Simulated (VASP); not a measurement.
# GaP (P1) in VASP: relaxation of the atoms with PBE

Aim: the relaxation of the atoms of GaP with PBE.

Program: VASP 6.6.1. These are calculated values, not measurements. Logs are shortened: lines on timing, memory, paths and dates and some standing lists are left out, and cuts for length are marked.

## Step 1: The cell of the first run

The typed cell holds 32 atoms: a = 9.535 Å, b = 9.535 Å, c = 9.535 Å, α = 109.47°, β = 109.47°, γ = 109.47°.

## Step 2: Relaxation of the atoms, PBE

INCAR

```
SYSTEM = GaP
PREC = Accurate
ENCUT = 520
EDIFF = 1E-7
ISMEAR = 0
SIGMA = 0.02
LREAL = Auto
LASPH = .TRUE.
NELM = 80
ALGO = Normal
ISIF = 2
LWAVE = .FALSE.
LCHARG = .FALSE.
GGA = PE
IBRION = 2
NSW = 45
EDIFFG = -0.03
KPAR = 2
NCORE = 2
```

KPOINTS

```
Automatic mesh
0
Gamma
  2 2 2
  0.5 0.5 0.5
```

POSCAR

```
GaP
1.0
   -5.5051169787     -5.5051169787     -5.5051169787
   -5.5051169787      5.5051169787      5.5051169787
    5.5051169787      5.5051169787     -5.5051169787
Ga P
16 16
Direct
    0.5013957945      0.2508928532      0.2562441260
    0.2527320614      0.2488135678      0.4977808107
   -0.0006513856      0.2442269838      0.7473257799
    0.4987712046      0.7455390305      0.7527775188
    0.4989927696      0.4954488473     -0.0039933056
    0.2473642117      0.5022876250      0.2417926078
    0.0070332266      0.4968180725      0.5024428087
    0.7514501335      0.4972720129      0.7428477315
    0.7507309796      0.2447358698     -0.0110552249
    0.4964552926     -0.0031748286      0.4999299077
    0.2542158326     -0.0024631928      0.7507132900
    0.2541814766      0.7542421821     -0.0026539243
    0.9941633217      0.7506645014      0.2485345323
    0.7473356446      0.7508800582      0.5038240959
    0.0016757683      0.0020929030     -0.0010289748
    0.7527220305      0.0051279861      0.2534493200
    0.4988470162      0.0084243955      0.2513382840
    0.2507494046     -0.0026799703      0.5028385166
   -0.0037642003     -0.0006688626      0.7493821892
    0.5002747746      0.5036929835      0.7501214439
    0.5039860870      0.2527034746      0.0048317749
    0.2481526193      0.2442111646      0.2507012364
   -0.0013461545      0.2520882812      0.4999003801
    0.7507887179      0.2478526053      0.7549384259
    0.7454911702     -0.0083649130     -0.0109686290
    0.4934918769      0.7497616716      0.5054875838
    0.2489655335      0.7563044256      0.7455635909
    0.2475545174      0.4973263594     -0.0033729375
    0.0045041800      0.5087375673      0.2513184400
    0.7501083910      0.4975315689      0.5031388261
    0.0034373955      0.7540910611      0.0078188799
    0.7484050238      0.7526949807      0.2554185123
```

Potentials or basis: VASP PAW PBE potentials, release 64 (Ga_d, P).

Command:

```console
$ cat potpaw_PBE.64/Ga_d/POTCAR potpaw_PBE.64/P/POTCAR > POTCAR
$ mpirun -np 8 vasp_std > vasp.out
```

OUTCAR:

```text
SYSTEM = GaP
   PREC = Accurate
   ENCUT = 520
   EDIFF = 1E-7
   ISMEAR = 0
   LREAL = Auto
   LASPH = .TRUE.
   NELM = 80
   ISIF = 2
   GGA = PE
   IBRION = 2
   NSW = 45
   EDIFFG = -0.03

 ion  position               nearest neighbor table
   1  0.501  0.251  0.256-  17 2.29  30 2.36  22 2.38  21 2.41
   2  0.253  0.249  0.498-  22 2.33  20 2.40  18 2.41  23 2.44
   3  0.999  0.244  0.747-  19 2.33  23 2.38  28 2.39  24 2.41
   4  0.499  0.746  0.753-  20 2.30  25 2.32  26 2.36  27 2.40
   5  0.499  0.495  0.996-  21 2.36  20 2.38  28 2.41  32 2.44
   6  0.247  0.502  0.242-  28 2.32  29 2.37  26 2.41  22 2.49
[... 24 lines left out ...]
  31  0.003  0.754  0.008-  13 2.34  15 2.40  12 2.43   8 2.46
  32  0.748  0.753  0.255-  13 2.37  14 2.38  16 2.40   5 2.44

  LATTYP: Found a body centered cubic cell.
 ALAT       =    11.0102339574

  Lattice vectors:

 A1 = (  -5.5051169787,  -5.5051169787,  -5.5051169787)
 A2 = (  -5.5051169787,   5.5051169787,   5.5051169787)
 A3 = (   5.5051169787,   5.5051169787,  -5.5051169787)

Analysis of symmetry for initial positions (statically):
=====================================================================
 Subroutine PRICEL returns:
 Original cell was already a primitive cell.

 Routine SETGRP: Setting up the symmetry group for a
 body centered cubic supercell.

 Subroutine GETGRP returns: Found  1 space group operations
 (whereof  1 operations were pure point group operations)
 out of a pool of 48 trial point group operations.

The static configuration has the point symmetry C_1 .

Analysis of symmetry for dynamics (positions and initial velocities):
=====================================================================
 Subroutine PRICEL returns:
 Original cell was already a primitive cell.

 Routine SETGRP: Setting up the symmetry group for a
 body centered cubic supercell.

 Subroutine GETGRP returns: Found  1 space group operations
 (whereof  1 operations were pure point group operations)
 out of a pool of 48 trial point group operations.

The dynamic configuration has the point symmetry C_1 .

 Subroutine INISYM returns: Found  1 space group operations
 (whereof  1 operations are pure point group operations),
 and found     1 'primitive' translations

----------------------------------------------------------------------------------------

                                     Primitive cell

  volume of cell :     667.3592

  direct lattice vectors                    reciprocal lattice vectors
    -5.505116979 -5.505116979 -5.505116979    -0.090824591  0.000000000 -0.090824591
    -5.505116979  5.505116979  5.505116979    -0.090824591  0.090824591  0.000000000
     5.505116979  5.505116979 -5.505116979     0.000000000  0.090824591 -0.090824591

  length of vectors
     9.535142309  9.535142309  9.535142309     0.128445369  0.128445369  0.128445369

  position of ions in fractional coordinates (direct lattice)
     0.501395794  0.250892853  0.256244126
     0.252732061  0.248813568  0.497780811
     0.999348614  0.244226984  0.747325780
     0.498771205  0.745539030  0.752777519
     0.498992770  0.495448847  0.996006694
     0.247364212  0.502287625  0.241792608
[... 24 lines left out ...]
     0.003437396  0.754091061  0.007818880
     0.748405024  0.752694981  0.255418512

  ion indices of the primitive-cell ions
   primitive index   ion index
                 1           1
                 2           2
                 3           3
                 4           4
                 5           5
                 6           6
[... 24 lines left out ...]
                31          31
                32          32

----------------------------------------------------------------------------------------

 KPOINTS: Automatic mesh

Automatic generation of k-mesh.
 Grid dimensions read from file:
 generate k-points for:    2    2    2

 Generating k-lattice:

  Cartesian coordinates                     Fractional coordinates (reciprocal lattice)
    -0.045412296  0.000000000 -0.045412296     0.500000000  0.000000000  0.000000000
    -0.045412296  0.045412296  0.000000000     0.000000000  0.500000000  0.000000000
     0.000000000  0.045412296 -0.045412296     0.000000000  0.000000000  0.500000000

  Length of vectors
     0.064222684  0.064222684  0.064222684

  Shift w.r.t. Gamma in fractional coordinates (k-lattice)
     0.500000000  0.500000000  0.500000000

 Subroutine IBZKPT returns following result:
 ===========================================

 Found      4 irreducible k-points:

 Following reciprocal coordinates:
            Coordinates               Weight
  0.250000  0.250000  0.250000      2.000000
 -0.250000  0.250000  0.250000      2.000000
  0.250000 -0.250000  0.250000      2.000000
  0.250000  0.250000 -0.250000      2.000000
   k-points           NKPTS =      4   k-points in BZ     NKDIM =      4   number of bands    NBANDS=    172
   number of dos      NEDOS =    301   number of ions     NIONS =     32
   total plane-waves  NPLWV = 373248
   dimension x,y,z NGX =    72 NGY =   72 NGZ =   72
   dimension x,y,z NGXF=   144 NGYF=  144 NGZF=  144
   ions per type =              16  16
   NGX,Y,Z   is equivalent  to a cutoff of  12.55, 12.55, 12.55 a.u.
   NGXF,Y,Z  is equivalent  to a cutoff of  25.11, 25.11, 25.11 a.u.
 SYSTEM =  GaP
   PREC   = accura    normal or accurate (medium, high low for compatibility)
   ISTART =      0    job   : 0-new  1-cont  2-samecut
   ICHARG =      2    charge: 1-file 2-atom 10-const
   ISPIN  =      1    spin polarized calculation?
   LNONCOLLINEAR =      F non collinear calculations
   LSORBIT =      F    spin-orbit coupling
   LASPH  =      T    aspherical Exc in radial PAW
   ENCUT  =  520.0 eV  38.22 Ry    6.18 a.u.  17.73 17.73 17.73*2*pi/ulx,y,z
   NELM   =     80;   NELMIN=  2; NELMDL= -5     # of ELM steps
   EDIFF  = 0.1E-06   stopping-criterion for ELM
   LREAL  =      T    real-space projection
   EDIFFG = -.3E-01   stopping-criterion for IOM
   NSW    =     45    number of steps for IOM
   IBRION =      2    ionic relax: 0-MD 1-quasi-New 2-CG
   NFREE  =      1    steps in history (QN), initial steepest desc. (CG)
   ISIF   =      2    stress and relaxation
   ISYM   =      2    0-nonsym 1-usesym 2-fastsym
   POTIM  = 0.5000    time-step for ionic-motion
   TEBEG  =    0.0;   TEEND  =   0.0 temperature during run
   PSTRESS=    0.0 pullay stress
   NELECT =     288.0000    total number of electrons
   NUPDOWN=      -1.0000    fix difference up-down
   EMIN   =  10.00;   EMAX   =-10.00  energy-range for DOS
   EFERMI =   0.00;   METHOD = LEGACY
   ISMEAR =     0;   SIGMA  =   0.02  broadening in eV -4-tet -1-fermi 0-gaus
   EFERMI_NEDOS =   21; number of points for ismear=-14 and -15
   IALGO  =     38    algorithm
   IMIX   =      4    mixing-type and parameters
     AMIX     =   0.40;   BMIX     =  1.00
     AMIX_MAG =   1.60;   BMIX_MAG =  1.00
  volume/ion in A,a.u.               =      20.85       140.74
  Fermi-wavevector in a.u.,A,eV,Ry     =   1.237141  2.337857 20.823951  1.530517
  Thomas-Fermi vector in A             =   2.371720
   LORBIT       =      0    0 simple, 1 ext, 2 COOP (PROOUT), +10 PAW based schemes
   GGA     = PE    functional components
   LHFCALC =     F    Hartree Fock is set to
   AEXX    =    0.0000 exact exchange contribution
   IVDW    =     0    specifies the selected vdW correction
   LEPSILON=     F    determine dielectric tensor
   LRPA    =     F    only Hartree local field effects (RPA)
 conjugate gradient relaxation of ions
 non-spin polarized calculation
 Gauss-broadening in eV      SIGMA  =   0.02
  energy-cutoff  :      520.00
  volume of cell :      667.36
 maximum number of plane-waves:     17968
 NGX is ok and might be reduce to    70
   NGX = 35   NGY = 35   NGZ = 35

--------------------------------------- Ionic step        1  -------------------------------------------

 number of electron     287.9999990 magnetization

 Free energy of the ion-electron system (eV)
  ---------------------------------------------------
  ext. energy  EPLUGINS =         0.00000000
  ---------------------------------------------------
  free energy    TOTEN  =      -145.36964328 eV

  energy without entropy =     -145.36964328  energy(sigma->0) =     -145.36964328

------------------------ aborting loop because EDIFF is reached ----------------------------------------

  FORCE on cell =-STRESS in cart. coord.  units (eV):
  Direction    XX          YY          ZZ          XY          YZ          ZX
  --------------------------------------------------------------------------------------
  -------------------------------------------------------------------------------------
  Total        1.6103834      1.4118569      1.3887895     -0.4631230     -0.8800816     -3.6692482
  in kB        3.8661637      3.3895466      3.3341670     -1.1118529     -2.1128754     -8.8090288
  external PRESSURE =       3.5299591 kB  Pullay stress =       0.0000000 kB
[... 179 lines left out ...]
  FREE ENERGIE OF THE ION-ELECTRON SYSTEM (eV)
  ---------------------------------------------------
  free  energy   TOTEN  =      -145.9779505133 eV

  energy  without entropy=     -145.9779505133  energy(sigma->0) =     -145.97795051

[... ionic steps 4 to 9 ...]

--------------------------------------- Ionic step       10  -------------------------------------------

 number of electron     288.0000139 magnetization

------------------------ aborting loop because EDIFF is reached ----------------------------------------

  FORCE on cell =-STRESS in cart. coord.  units (eV):
  Direction    XX          YY          ZZ          XY          YZ          ZX
  --------------------------------------------------------------------------------------
  -------------------------------------------------------------------------------------
  Total        0.2501663      0.2535047      0.2534441      0.0039300      0.0164774      0.0260944
  in kB        0.6005922      0.6086070      0.6084614      0.0094351      0.0395585      0.0626468
  external PRESSURE =       0.6058869 kB  Pullay stress =       0.0000000 kB
[... 117 lines left out ...]
  energy  without entropy=     -146.0403766008  energy(sigma->0) =     -146.04037660

--------------------------------------- Ionic step       12  -------------------------------------------

 number of electron     288.0000153 magnetization

 Free energy of the ion-electron system (eV)
  ---------------------------------------------------
  ext. energy  EPLUGINS =         0.00000000
  ---------------------------------------------------
  free energy    TOTEN  =      -146.04115389 eV

  energy without entropy =     -146.04115389  energy(sigma->0) =     -146.04115389

 E-fermi :   3.8478     XC(G=0):  -9.6966

 val. band max:        3.7361565417   @ k =  -0.2500   0.2500   0.2500
 cond. band min:       6.0388352384   @ k =  -0.2500   0.2500   0.2500
 fundamental gap:      2.3026786967
 Fermi energy:         3.8478187687

 k-point     1 :       0.2500    0.2500    0.2500
  band No.  band energies     occupation
      1     -10.2350      2.00000
      2     -10.2347      2.00000
      3     -10.2347      2.00000
      4     -10.2344      2.00000
      5     -10.2344      2.00000
      6     -10.2341      2.00000
[... 625 lines left out ...]
    155       7.2801      0.00000
    156       7.5968      0.00000
 [bands above 156 left out]

------------------------ aborting loop because EDIFF is reached ----------------------------------------

  FORCE on cell =-STRESS in cart. coord.  units (eV):
  Direction    XX          YY          ZZ          XY          YZ          ZX
  --------------------------------------------------------------------------------------
  -------------------------------------------------------------------------------------
  Total        0.2441132      0.2446646      0.2447047      0.0008546     -0.0037331     -0.0082049
  in kB        0.5860602      0.5873840      0.5874801      0.0020517     -0.0089624     -0.0196981
  external PRESSURE =       0.5869748 kB  Pullay stress =       0.0000000 kB
[... 47 lines left out ...]
  FREE ENERGIE OF THE ION-ELECTRON SYSTEM (eV)
  ---------------------------------------------------
  free  energy   TOTEN  =      -146.0411538905 eV

  energy  without entropy=     -146.0411538905  energy(sigma->0) =     -146.04115389

 reached required accuracy - stopping structural energy minimisation
```

Wall time 15 min (8 MPI ranks of Intel Xeon 6975P-C (Granite Rapids), shared host); peak memory 0.42 GiB.

Results:

```yaml
Free_energy: -146.0412 eV
Energy_gained_by_relaxing: 21.0 meV/atom
Ionic_steps: 12
Pressure_after_relaxing: 0.1 GPa
Largest_force_after_relaxing: 0.023 eV/Å
Band_gap_on_the_k_mesh: 2.30 eV
```

Forces in eV/Å, atoms in the order of the input:
```
Ga   0.002 -0.005  0.007
Ga   0.020  0.003 -0.002
Ga   0.005  0.012 -0.007
Ga  -0.002  0.002  0.009
Ga  -0.004  0.009 -0.002
Ga   0.008 -0.009 -0.004
Ga   0.010 -0.010  0.002
Ga   0.004  0.011  0.011
Ga  -0.013  0.010 -0.007
Ga  -0.011  0.006  0.001
Ga  -0.010  0.008 -0.006
Ga  -0.008  0.000 -0.008
Ga  -0.007 -0.006  0.003
Ga   0.014 -0.008  0.005
Ga  -0.003 -0.007  0.004
Ga   0.004 -0.010 -0.005
P   -0.003 -0.002  0.005
P    0.007 -0.019  0.012
P    0.013  0.005 -0.001
P    0.002  0.009 -0.004
P    0.000  0.012 -0.013
P   -0.003 -0.005 -0.003
P    0.010 -0.002 -0.013
P   -0.014  0.002 -0.005
P   -0.004  0.002 -0.006
P    0.005  0.006 -0.001
P   -0.004 -0.005  0.004
P    0.001  0.006 -0.001
P   -0.007  0.006  0.000
P   -0.009 -0.003  0.012
P   -0.002 -0.003  0.009
P   -0.001 -0.017  0.004
```

Step by step:
```
step  energy change (eV)  largest force (eV/Å)  pressure (GPa)
   1              0.0000                1.5646            0.35
   2             -0.6024                0.3041            0.13
   3             -0.6083                0.3028            0.06
   4             -0.6387                0.1841            0.06
   5             -0.6453                0.1730            0.06
   6             -0.6554                0.1155            0.06
   7             -0.6613                0.1021            0.06
   8             -0.6667                0.0671            0.06
   9             -0.6674                0.0631            0.06
  10             -0.6701                0.0352            0.06
  11             -0.6707                0.0398            0.06
  12             -0.6715                0.0233            0.06
```

Final structure:
```
CELL_PARAMETERS angstrom
-5.50512 -5.50512 -5.50512
-5.50512 5.50512 5.50512
5.50512 5.50512 -5.50512
ATOMIC_POSITIONS crystal
Ga 0.50013 0.25010 0.25010
Ga 0.25026 0.25028 0.49977
Ga 0.99987 0.24981 0.74933
Ga 0.49998 0.74963 0.74990
Ga 0.49997 0.49978 0.99980
Ga 0.24983 0.50014 0.24973
Ga 0.00015 0.50038 0.50002
Ga 0.75040 0.49972 0.75015
Ga 0.74949 0.24939 0.99953
Ga 0.49960 0.99947 0.49978
Ga 0.24975 0.99960 0.74979
Ga 0.24973 0.74981 0.99997
Ga 0.99986 0.75005 0.25038
Ga 0.75030 0.75023 0.50029
Ga 0.99997 0.99996 0.00008
Ga 0.74983 0.00018 0.25001
P 0.49980 0.99991 0.25001
P 0.25006 0.00025 0.50023
P 0.00015 0.00013 0.75005
P 0.50023 0.49982 0.74987
P 0.49972 0.24968 0.99969
P 0.24999 0.25013 0.24981
P 0.00007 0.25024 0.49962
P 0.74975 0.24943 0.74967
P 0.74978 0.99969 0.99982
P 0.49996 0.74976 0.49988
P 0.25009 0.74993 0.75013
P 0.24986 0.49976 0.99961
P 0.99964 0.49969 0.24965
P 0.75014 0.50004 0.50023
P 0.00001 0.74998 0.00031
P 0.74984 0.75014 0.25016
```

Caveat: a shifted mesh leaves out Γ, where band edges can lie. A k mesh can miss the band edges.
